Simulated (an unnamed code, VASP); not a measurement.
**B26N27: VASP beside the unnamed code**

```
B N
1.0
     0.00000    5.43900    5.43900
     5.43900    0.00000    5.43900
     5.43900    5.43900    0.00000
B N
26 27
Direct
  0.00061 0.99931 0.33108
  0.00062 0.99933 0.67004
  0.00067 0.32916 0.00122
  0.00038 0.33236 0.33416
  0.00067 0.32918 0.67000
  0.00065 0.66823 0.00119
  0.00064 0.66825 0.33096
  0.00027 0.66575 0.66752
  0.33040 0.99943 0.00127
  0.33370 0.99908 0.33414
  0.33039 0.99944 0.66996
  0.33370 0.33233 0.00091
  0.33368 0.33233 0.33412
  0.33338 0.33201 0.66783
  0.33026 0.66818 0.00131
  0.33337 0.66604 0.33381
  0.33338 0.66604 0.66783
  0.66961 0.99940 0.00124
  0.66960 0.99939 0.33084
  0.66713 0.99896 0.66749
  0.66959 0.32892 0.00128
  0.66739 0.33202 0.33381
  0.66740 0.33201 0.66784
  0.66710 0.66570 0.00080
  0.66739 0.66605 0.33381
  0.66710 0.66570 0.66746
  0.25036 0.24903 0.25084
  0.25023 0.24888 0.58458
  0.25023 0.24887 0.91737
  0.25023 0.58278 0.25067
  0.25026 0.58239 0.58420
  0.25023 0.58278 0.91738
  0.25023 0.91556 0.25067
  0.25024 0.91555 0.58459
  0.27346 0.90802 0.90979
  0.58413 0.24888 0.25067
  0.58374 0.24891 0.58420
  0.58413 0.24888 0.91739
  0.58373 0.58240 0.25071
  0.58374 0.58240 0.58420
  0.58445 0.58297 0.91682
  0.58413 0.91557 0.25068
  0.58444 0.91506 0.58469
  0.58444 0.91506 0.91685
  0.91689 0.24888 0.25068
  0.91689 0.24889 0.58460
  0.90945 0.27191 0.90984
  0.91689 0.58280 0.25068
  0.91647 0.58297 0.58470
  0.91647 0.58299 0.91690
  0.90948 0.90812 0.27356
  0.91651 0.91514 0.58471
  0.90949 0.90809 0.90989
```

Alike in both runs: functional PBE; k mesh 2 × 2 × 2; occupations gaussian, width 0.05 eV; collinear spin.

The unnamed code relaxed the structure, and its values are those at the end. VASP's run is a single point on that final structure, the one shown.

|  | VASP | unnamed code |
| --- | --- | --- |
| version | VASP 6.6.1 | unnamed code |
| potentials or method | VASP PAW PBE potentials, release 64 (B, N) | scalar-relativistic, plane waves, PAW |
| plane-wave cutoff (eV) | 520 | 420 |
| valence electrons in the cell | 213 | 213 |

|  | VASP | unnamed code | unnamed code less VASP |
| --- | --- | --- | --- |
| rms of the force components (eV/Å) | 0.004 | 0.002 | -0.0014 |
| net moment per atom (μB) | 0.02 | 0.02 | 0.000 |
| size of the moment on the site where the two differ most (μB) | 0.21 | 0.17 | -0.040 |

Site moments also hang on the region over which each program counts them.

The k mesh is coarse, so the values compare programs but aren't converged.

Time and hardware:

- unnamed code: 87 s of wall time on 4 threads of an Arm Neoverse V2, started by `dft run input.yaml --threads 4 --pin off --max-ram 10240MiB --backend cpu --events-out ev --progress --plain --runs-dir out`.

Each run was timed once on a shared host, so it is rough. The unnamed code's time covers its whole relaxation, of 4 steps. The unnamed code was a development build. These times show the scale of the cost.
